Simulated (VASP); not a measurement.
# TiSi (Fm-3m) in VASP: single point with HSE06

Aim: the single point of TiSi with HSE06.

Everything below comes from runs of VASP 6.6.1. Logs are shortened: lines on timing, memory, paths and dates and some standing lists are left out, and cuts for length are marked.

## Step 1: The cell of the first run

It takes space group Fm-3m (No. 225, cubic). Conventional cell: a = 5.063 Å, b = 5.063 Å, c = 5.063 Å, α = 90.00°, β = 90.00°, γ = 90.00°. Within 3.3 Å of Ti (site symmetry m-3m) lie 6 Si at 2.53 Å. Within 3.3 Å of Si (site symmetry m-3m) lie 6 Ti at 2.53 Å.

## Step 2: Single point, HSE06

File POSCAR:

```
TiSi
1.0
    0.0000000000      2.5313839662      2.5313839662
    2.5313839662      0.0000000000      2.5313839662
    2.5313839662      2.5313839662      0.0000000000
Ti Si
1 1
Direct
    0.0000000000      0.0000000000      0.0000000000
    0.5000000000      0.5000000000      0.5000000000
```

File INCAR.step1:

```
PREC = Accurate
ENCUT = 520
EDIFF = 1E-5
ISMEAR = 0
SIGMA = 0.05
LREAL = F
LASPH = T
NELM = 60
ALGO = Normal
ISIF = 2
LWAVE = T
LCHARG = F
GGA = PE
NBANDS = 15
```

File INCAR.step2:

```
PREC = Accurate
ENCUT = 520
EDIFF = 1E-7
ISMEAR = 0
SIGMA = 0.05
LREAL = F
LASPH = T
NELM = 60
ALGO = Normal
ISIF = 2
LWAVE = F
LCHARG = F
GGA = PE
LHFCALC = T
HFSCREEN = 0.2079
PRECFOCK = Normal
ISTART = 1
NBANDS = 15
```

File KPOINTS:

```
regular mesh
0
Gamma
  6 6 6
```

Potentials or basis: VASP PAW PBE potentials, release 64 (Ti_sv, Si).

Started as:

```sh
$ cat potpaw_PBE.64/Ti_sv/POTCAR potpaw_PBE.64/Si/POTCAR > POTCAR
$ cp INCAR.step1 INCAR
$ mpirun -np 1 vasp_std > vasp.out
$ cp INCAR.step2 INCAR
$ mpirun -np 1 vasp_std > vasp.out
```

OUTCAR:

```text
PREC = Accurate
   ENCUT = 520
   EDIFF = 1E-7
   ISMEAR = 0
   LREAL = F
   LASPH = T
   NELM = 60
   ISIF = 2
   GGA = PE
   LHFCALC = T
   HFSCREEN = 0.2079
   PRECFOCK = Normal
   ISTART = 1

 ion  position               nearest neighbor table
   1  0.000  0.000  0.000-   2 2.53   2 2.53   2 2.53   2 2.53   2 2.53   2 2.53
   2  0.500  0.500  0.500-   1 2.53   1 2.53   1 2.53   1 2.53   1 2.53   1 2.53

  LATTYP: Found a face centered cubic cell.
 ALAT       =     5.0627679324

  Lattice vectors:

 A1 = (   0.0000000000,   2.5313839662,   2.5313839662)
 A2 = (   2.5313839662,   0.0000000000,   2.5313839662)
 A3 = (   2.5313839662,   2.5313839662,   0.0000000000)

Analysis of symmetry for initial positions (statically):
=====================================================================
 Subroutine PRICEL returns:
 Original cell was already a primitive cell.

 Routine SETGRP: Setting up the symmetry group for a
 face centered cubic supercell.

 Subroutine GETGRP returns: Found 48 space group operations
 (whereof 48 operations were pure point group operations)
 out of a pool of 48 trial point group operations.

The static configuration has the point symmetry O_h .

Analysis of symmetry for dynamics (positions and initial velocities):
=====================================================================
 Subroutine PRICEL returns:
 Original cell was already a primitive cell.

 Routine SETGRP: Setting up the symmetry group for a
 face centered cubic supercell.

 Subroutine GETGRP returns: Found 48 space group operations
 (whereof 48 operations were pure point group operations)
 out of a pool of 48 trial point group operations.

The dynamic configuration has the point symmetry O_h .

 Subroutine INISYM returns: Found 48 space group operations
 (whereof 48 operations are pure point group operations),
 and found     1 'primitive' translations

----------------------------------------------------------------------------------------

                                     Primitive cell

  volume of cell :      32.4417

  direct lattice vectors                    reciprocal lattice vectors
     0.000000000  2.531383966  2.531383966    -0.197520410  0.197520410  0.197520410
     2.531383966  0.000000000  2.531383966     0.197520410 -0.197520410  0.197520410
     2.531383966  2.531383966  0.000000000     0.197520410  0.197520410 -0.197520410

  length of vectors
     3.579917537  3.579917537  3.579917537     0.342115386  0.342115386  0.342115386

  position of ions in fractional coordinates (direct lattice)
     0.000000000  0.000000000  0.000000000
     0.500000000  0.500000000  0.500000000

  ion indices of the primitive-cell ions
   primitive index   ion index
                 1           1
                 2           2

----------------------------------------------------------------------------------------

 KPOINTS: regular mesh

Automatic generation of k-mesh.
 Grid dimensions read from file:
 generate k-points for:    6    6    6

 Generating k-lattice:

  Cartesian coordinates                     Fractional coordinates (reciprocal lattice)
    -0.032920068  0.032920068  0.032920068     0.166666667  0.000000000  0.000000000
     0.032920068 -0.032920068  0.032920068     0.000000000  0.166666667  0.000000000
     0.032920068  0.032920068 -0.032920068     0.000000000  0.000000000  0.166666667

  Length of vectors
     0.057019231  0.057019231  0.057019231

  Shift w.r.t. Gamma in fractional coordinates (k-lattice)
     0.000000000  0.000000000  0.000000000

 Subroutine IBZKPT returns following result:
 ===========================================

 Found     16 irreducible k-points:

 Following reciprocal coordinates:
            Coordinates               Weight
  0.000000  0.000000  0.000000      1.000000
  0.166667  0.000000  0.000000      8.000000
  0.333333  0.000000  0.000000      8.000000
  0.500000  0.000000  0.000000      4.000000
  0.166667  0.166667  0.000000      6.000000
  0.333333  0.166667  0.000000     24.000000
[... 8 lines left out ...]
 -0.333333  0.333333  0.166667     24.000000
 -0.333333  0.500000  0.166667     12.000000
   k-points           NKPTS =     16   k-points in BZ     NKDIM =    216   number of bands    NBANDS=     15
   number of dos      NEDOS =    301   number of ions     NIONS =      2
   total plane-waves  NPLWV =  21952
   dimension x,y,z NGX =    28 NGY =   28 NGZ =   28
   dimension x,y,z NGXF=    56 NGYF=   56 NGZF=   56
   ions per type =               1   1
   NGX,Y,Z   is equivalent  to a cutoff of  13.00, 13.00, 13.00 a.u.
   NGXF,Y,Z  is equivalent  to a cutoff of  26.01, 26.01, 26.01 a.u.
 SYSTEM =  unknown system
   PREC   = accura    normal or accurate (medium, high low for compatibility)
   ISTART =      1    job   : 0-new  1-cont  2-samecut
   ICHARG =      0    charge: 1-file 2-atom 10-const
   ISPIN  =      1    spin polarized calculation?
   LNONCOLLINEAR =      F non collinear calculations
   LSORBIT =      F    spin-orbit coupling
   LASPH  =      T    aspherical Exc in radial PAW
   ENCUT  =  520.0 eV  38.22 Ry    6.18 a.u.   6.66  6.66  6.66*2*pi/ulx,y,z
   NELM   =     60;   NELMIN=  2; NELMDL=  0     # of ELM steps
   EDIFF  = 0.1E-06   stopping-criterion for ELM
   LREAL  =      F    real-space projection
   EDIFFG = 0.1E-05   stopping-criterion for IOM
   NSW    =      0    number of steps for IOM
   IBRION =     -1    ionic relax: 0-MD 1-quasi-New 2-CG
   NFREE  =      0    steps in history (QN), initial steepest desc. (CG)
   ISIF   =      2    stress and relaxation
   ISYM   =      3    0-nonsym 1-usesym 2-fastsym
   POTIM  = 0.5000    time-step for ionic-motion
   TEBEG  =    0.0;   TEEND  =   0.0 temperature during run
   PSTRESS=    0.0 pullay stress
   NELECT =      16.0000    total number of electrons
   NUPDOWN=      -1.0000    fix difference up-down
   EMIN   =  10.00;   EMAX   =-10.00  energy-range for DOS
   EFERMI =   0.00;   METHOD = LEGACY
   ISMEAR =     0;   SIGMA  =   0.05  broadening in eV -4-tet -1-fermi 0-gaus
   EFERMI_NEDOS =   21; number of points for ismear=-14 and -15
   IALGO  =     38    algorithm
   IMIX   =      1    mixing-type and parameters
     AMIX     =   0.40;   BMIX     =  1.00
     AMIX_MAG =   1.60;   BMIX_MAG =  1.00
  volume/ion in A,a.u.               =      16.22       109.46
  Fermi-wavevector in a.u.,A,eV,Ry     =   1.293442  2.444250 22.762424  1.672991
  Thomas-Fermi vector in A             =   2.425087
   LORBIT       =      0    0 simple, 1 ext, 2 COOP (PROOUT), +10 PAW based schemes
   GGA     = PE    functional components
   LHFCALC =     T    Hartree Fock is set to
   PRECFOCK=normal    Normal, Fast or Accurate (Low or Medium for compatibility)
   ENCUT4O =  -1.0   cutoff for four orbital integrals eV
   NKREDX  =     1    reduce k-point grid by
   NKREDY  =     1    reduce k-point grid by
   NKREDZ  =     1    reduce k-point grid by
   AEXX    =    0.2500 exact exchange contribution
   HFSCREEN=    0.2079 screening length (either q_TF or 0.3 A-1)
   HFSCREENC=   0.2079 screening length for correlation (either q_TF or 0.3 A-1)
   ENCUTFOCK=  -1.0 apply spherical cutoff to Coloumb kernel
   IVDW    =     0    specifies the selected vdW correction
   LEPSILON=     F    determine dielectric tensor
   LRPA    =     F    only Hartree local field effects (RPA)
 non-spin polarized calculation
 Gauss-broadening in eV      SIGMA  =   0.05
  energy-cutoff  :      520.00
  volume of cell :       32.44
 maximum number of plane-waves:       893
 NGX is ok and might be reduce to    28

 number of electron      15.9999999 magnetization

 Free energy of the ion-electron system (eV)
  ---------------------------------------------------
  ext. energy  EPLUGINS =         0.00000000
  ---------------------------------------------------
  free energy    TOTEN  =       -16.72026271 eV

  energy without entropy =      -16.71821783  energy(sigma->0) =      -16.71924027

 E-fermi :   8.5143     XC(G=0):  -9.2083

 val. band max:        8.5085004142   @ k =   0.1667   0.1667   0.0000
 cond. band min:       8.6891935438   @ k =   0.0000   0.0000   0.0000
 fundamental gap:      0.1806931296
 Fermi energy:         8.5142936243

 k-point     1 :       0.0000    0.0000    0.0000
  band No.  band energies     occupation
      1     -53.2600      2.00000
      2     -27.8654      2.00000
      3     -27.8654      2.00000
      4     -27.8654      2.00000
      5      -3.3585      2.00000
      6       8.6892      0.00000
      7       8.6892      0.00000
      8       8.8256      0.00000
      9       8.8256      0.00000
     10       8.8256      0.00000
     11      12.1488      0.00000
     12      12.1488      0.00000
     13      12.1488      0.00000
     14      18.9468      0.00000
     15      20.0565      0.00000

 k-point     2 :       0.1667    0.0000    0.0000
  band No.  band energies     occupation
      1     -53.2570      2.00000
      2     -27.8986      2.00000
      3     -27.8692      2.00000
      4     -27.8692      2.00000
      5      -2.8117      2.00000
      6       7.4411      2.00000
      7       7.7447      2.00000
      8       7.7447      2.00000
      9       9.2318      0.00000
     10       9.2318      0.00000
     11      11.7070      0.00000
     12      13.4805      0.00000
     13      13.4805      0.00000
     14      18.0237      0.00000
     15      20.4111      0.00000
[... 221 lines left out ...]
      3     -27.9344      2.00000
      4     -27.9007      2.00000
      5       0.4669      2.00000
      6       3.8806      2.00000
      7       5.1585      2.00000
      8       6.3660      2.00000
      9      10.6604      0.00000
     10      10.8626      0.00000
     11      11.3505      0.00000
     12      12.5222      0.00000
     13      12.8880      0.00000
     14      17.6354      0.00000
     15      19.0330      0.00000

 k-point    16 :      -0.3333    0.5000    0.1667
  band No.  band energies     occupation
      1     -53.2434      2.00000
      2     -27.9710      2.00000
      3     -27.9333      2.00000
      4     -27.9136      2.00000
      5       0.3831      2.00000
      6       4.4260      2.00000
      7       5.4694      2.00000
      8       6.4022      2.00000
      9      10.3342      0.00000
     10      10.7920      0.00000
     11      11.4572      0.00000
     12      11.5413      0.00000
     13      12.1101      0.00000
     14      17.7834      0.00000
     15      18.6575      0.00000

------------------------ aborting loop because EDIFF is reached ----------------------------------------

  FORCE on cell =-STRESS in cart. coord.  units (eV):
  Direction    XX          YY          ZZ          XY          YZ          ZX
  --------------------------------------------------------------------------------------
  -------------------------------------------------------------------------------------
  Total       -0.0478539     -0.0478539     -0.0478539      0.0000000      0.0000000     -0.0000000
  in kB       -2.3633259     -2.3633259     -2.3633259      0.0000000      0.0000000     -0.0000000
  external PRESSURE =      -2.3633259 kB  Pullay stress =       0.0000000 kB

 VOLUME and BASIS-vectors are now :
 -----------------------------------------------------------------------------
  energy-cutoff  :      520.00
  volume of cell :       32.44
      direct lattice vectors                 reciprocal lattice vectors
     0.000000000  2.531383966  2.531383966    -0.197520410  0.197520410  0.197520410
     2.531383966  0.000000000  2.531383966     0.197520410 -0.197520410  0.197520410
     2.531383966  2.531383966  0.000000000     0.197520410  0.197520410 -0.197520410

 POSITION                                       TOTAL-FORCE (eV/Angst)
 -----------------------------------------------------------------------------------
      0.00000      0.00000      0.00000         0.000000      0.000000     -0.000000
      2.53138      2.53138      2.53138         0.000000     -0.000000      0.000000
 -----------------------------------------------------------------------------------
    total drift:                                0.000020     -0.000007     -0.000015

  FREE ENERGIE OF THE ION-ELECTRON SYSTEM (eV)
  ---------------------------------------------------
  free  energy   TOTEN  =       -16.7202627073 eV

  energy  without entropy=      -16.7182178300  energy(sigma->0) =      -16.71924027
```

Run time: 19 min. Hardware: 1 thread of Intel Xeon 6975P-C (Granite Rapids), shared host; peak memory 0.27 GiB.

Results:

```
Free energy            : -16.7203 eV
Pressure               : -0.2 GPa
Band gap on the k mesh : zero (bands 8 and 9 overlap by 0.36 eV)
```

Levels at points of the mesh, in eV from the Fermi level:
| k point | band 5 | band 6 | band 7 | band 8 | band 9 | band 10 | band 11 | band 12 |
| --- | --- | --- | --- | --- | --- | --- | --- | --- |
| (0.00, 0.00, 0.00) | -11.87 | 0.17 | 0.17 | 0.31 | 0.31 | 0.31 | 3.63 | 3.63 |
| (0.50, 0.00, 0.00) | -8.22 | -6.06 | -2.36 | -2.36 | 2.48 | 2.48 | 3.37 | 5.88 |
| (0.50, 0.50, 0.00) | -8.51 | -4.41 | -1.80 | 0.21 | 0.21 | 1.10 | 3.02 | 3.02 |

Caveat: the PAW data sets were made with another functional, which shifts forces and pressure a little.

The gap in the log of VASP goes by the Fermi energy; the results here count the filled bands.